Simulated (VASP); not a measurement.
A run of VASP 6.6.1:

INCAR

```
ALGO     = Normal         # electronic algorithm
EDIFF    = 1E-6           # SCF threshold, eV
ENCUT    = 520            # plane-wave cutoff, eV
ISIF     = 2              # what is computed and relaxed
ISMEAR   = 0              # smearing method
LASPH    = True           # aspherical terms in the spheres
LCHARG   = True           # write CHGCAR
LELF     = True           # ELF
LREAL    = False          # projectors in reciprocal space
LVHAR    = True         
LWAVE    = False          # write WAVECAR
NBANDS   = 35             # bands
NELM     = 80             # most SCF steps
PREC     = Accurate       # precision mode
SIGMA    = 0.05           # smearing width, eV
```

KPOINTS

```
k-points
0
Gamma
  8 8 8
```

POSCAR

```
SnO2
1.0
   -1.9861130375      1.9861130375      5.0901677907
    1.9861130375     -1.9861130375      5.0901677907
    1.9861130375      1.9861130375     -5.0901677907
Sn O
2 4
Direct
    0.7162952211      0.2489744281      0.4930394627
    0.0102619406     -0.0010665605     -0.0295279313
    0.7594648176      0.7375946404     -0.0415918248
    0.9999803666      0.5701337456      0.6527934571
    0.2412804862      0.1770457394     -0.0120998420
    0.5227171679      0.0173180069      0.4373866784
```

Potentials or basis: VASP PAW LDA potentials, release 64 (Sn_d, O).

The run is started by

```bash
$ cat potpaw_LDA.64/Sn_d/POTCAR potpaw_LDA.64/O/POTCAR > POTCAR
$ mpirun -np 1 vasp_std > vasp.out
```

Hardware: 1 thread of Intel(R) Xeon(R) Platinum 8488C (Sapphire Rapids), on a shared host.

Question: How long does it take, and how much memory?

Answer: Run time: 27 min on 1 thread of Intel(R) Xeon(R) Platinum 8488C (Sapphire Rapids), on a shared host, peak memory 0.66 GiB. Counts: scf iterations 15, k points 260.
